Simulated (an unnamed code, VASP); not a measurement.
**Two plane-wave programs on MnSb**

```xyz
4
Lattice="4.1500 0.0000 0.0000 -2.0750 3.5940 0.0000 0.0000 0.0000 5.7800" Properties=species:S:1:pos:R:3 pbc="T T T"
Sb    2.0750    1.1980    4.3350
Sb    0.0000    2.3960    1.4450
Mn    0.0000    0.0000    2.8900
Mn    0.0000    0.0000    0.0000
```

Alike in both runs: functional PBEsol; k mesh 7 × 7 × 5; occupations fermi-dirac, width 0.05 eV; collinear spin; Hubbard terms Mn d U = 2.0 eV.

|  | VASP | unnamed code |
| --- | --- | --- |
| version | VASP 6.6.1 | unnamed code |
| potentials or method | VASP PAW PBE potentials, release 64 (Sb_d_GW, Mn_sv) | unnamed-code PAW |
| plane-wave cutoff (eV) | 680 | 420 |
| valence electrons in the cell | 60 | 60 |
| task | single point | projected density of states |

|  | VASP | unnamed code | unnamed code less VASP |
| --- | --- | --- | --- |
| gap on the k mesh at the Fermi level (eV) | none | none | - |
| pressure (GPa) | -1.4 | -0.5 | +0.92 |
| traceless stress, the component that is largest in VASP (GPa) | 0.22 | 0.16 | -0.060 |
| net moment per atom (μB) | 1.89 | 1.91 | +0.020 |
| size of the moment on the site where the two differ most (μB) | 3.72 | 3.91 | +0.190 |

VASP's potentials were made for PBE, not for PBEsol. Site moments also hang on the region over which each program counts them. The programs project onto different local orbitals, so the same U acts differently, and such runs can settle in different states. A gap of «none» marks a metal or a gap that the smearing closes.

Neither program's run includes spin-orbit coupling. Noted on the unnamed code's run: the magnetic or orbital state may not be the lowest.

How long it took:

- unnamed code: 20 s of wall time on 2 threads of an Arm Neoverse V2, started by `dft run input.yaml --threads 2 --pin off --max-ram 5632MiB --backend cpu --events-out ev --progress --plain --runs-dir out`.

Each run was timed once on a shared host, so it is rough. A time includes anything else that the run computed. The unnamed code was a development build. These times show the scale of the cost.
